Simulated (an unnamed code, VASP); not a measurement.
## Tl2Re in VASP and in the unnamed code

```
Tl Re
1.0
     7.37575    0.00000    0.00000
     0.00000    7.37575    0.00000
     0.00000    0.00000    2.92279
Tl Re
4 2
Direct
  0.26446 0.26446 0.00000
  0.23554 0.76446 0.50000
  0.73554 0.73554 0.00000
  0.76446 0.23554 0.50000
  0.00000 0.00000 0.00000
  0.50000 0.50000 0.50000
```

Alike in both runs: task relaxation of cell and atoms; functional PBE; k mesh 4 × 4 × 6; occupations gaussian, width 0.1 eV; no spin polarisation.

|  | VASP | unnamed code |
| --- | --- | --- |
| version | VASP 6.6.1 | unnamed code |
| potentials or method | VASP PAW PBE potentials, release 64 (Tl_d, Re) | scalar-relativistic, plane waves, PAW |
| plane-wave cutoff (eV) | 600 | 420 |
| valence electrons in the cell | 66 | 82 |

|  | VASP | unnamed code | unnamed code less VASP |
| --- | --- | --- | --- |
| gap on the k mesh at the Fermi level, each at its own relaxed structure (eV) | none | none | - |
| relaxed volume (Å³/atom) | 26.58 | 26.50 | -0.076 |
| relaxed length of the cell vector where the two differ most in proportion (Å) | 2.927 | 2.923 | -0.0038 |

A gap of «none» marks a metal or a gap that the smearing closes. VASP's potentials hold 66 valence electrons a cell and the unnamed code's 82, so a difference there can come from the potentials and not from the codes.

Spin-orbit coupling is off throughout.

Run times:

|  | VASP | unnamed code |
| --- | --- | --- |
| wall time | not given | 19 s |
| run on | 1 core | 1 thread |
| processor | Intel Xeon 6975P-C (Granite Rapids) | Arm Neoverse V2 |
| launch command | `mpirun -np 1 vasp_std > vasp.out` | `dft run input.yaml --threads 1 --pin off --max-ram 2560MiB --backend cpu --events-out ev --progress --plain --runs-dir out` |

Each time is that of a single run on a shared host, so it is rough. The unnamed code's time covers its whole relaxation, of 2 steps. The unnamed code was a development build. These times show the scale of the cost.
